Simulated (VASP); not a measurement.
The system is HBr.

```
H Br
1.0
     3.25392   -2.70443    0.00000
     3.25392    2.70443    0.00000
     0.00000    0.00000    5.45231
H Br
2 2
Direct
  0.94407 0.05593 0.68171
  0.05593 0.94407 0.18171
  0.75137 0.24863 0.49729
  0.24863 0.75137 0.99729
```

| Property | Result |
| --- | --- |
| Program | VASP 6.6.1 |
| Task | relaxation of cell and atoms |
| Functional | PBE |
| Dispersion | D3(BJ) |
| Potentials or basis | VASP PAW PBE potentials, release 64 (H, Br) |
| Cutoff | 600 eV |
| k mesh | 6 × 6 × 4 |
| Occupations | gaussian, width 0.02 eV |
| Spin | no spin polarisation |

At the start: pressure 0.2 GPa; volume 23.99 Å³/atom.

Question: Where does the relaxation end?

Answer: Over 9 steps the energy falls by 3.5 meV/atom and the volume is 22.43 Å³/atom (-6.5 %); space group Cmc2_1 (No. 36, to 0.1 Å) before and after.

Step by step:
```
step  energy change (eV)  largest force (eV/Å)  pressure (GPa)  volume (Å³)
   1              0.0000                0.2950            0.16        95.96
   2              0.0017                0.3298           -0.94        96.29
   3             -0.0038                0.0464           -0.35        96.11
   4             -0.0055                0.0430           -0.32        95.50
   5             -0.0098                0.0355           -0.21        93.70
   6             -0.0139                0.0491            0.08        90.15
   7             -0.0139                0.0540            0.11        89.79
   8             -0.0105                0.2488           -0.47        89.37
   9             -0.0141                0.0020            0.01        89.71
```

Final structure:
```yaml
crystal:
  lattice:
    - [3.19755, -2.63276, 0.00000]
    - [3.19755, 2.63276, 0.00000]
    - [0.00000, 0.00000, 5.32839]
  atoms:
    - { symbol: H, position: [0.94858, 0.05142, 0.68763] }
    - { symbol: H, position: [0.05142, 0.94858, 0.18763] }
    - { symbol: Br, position: [0.75153, 0.24847, 0.49137] }
    - { symbol: Br, position: [0.24847, 0.75153, 0.99137] }
```

The PBE+D3(BJ) cell relaxation behind this (4 atoms in its input) took 2.4 min of wall time on one MPI rank of Intel Xeon 6975P-C (Granite Rapids). Launch command: `mpirun -np 1 vasp_std > vasp.out`. The host was shared, so the time is rough.
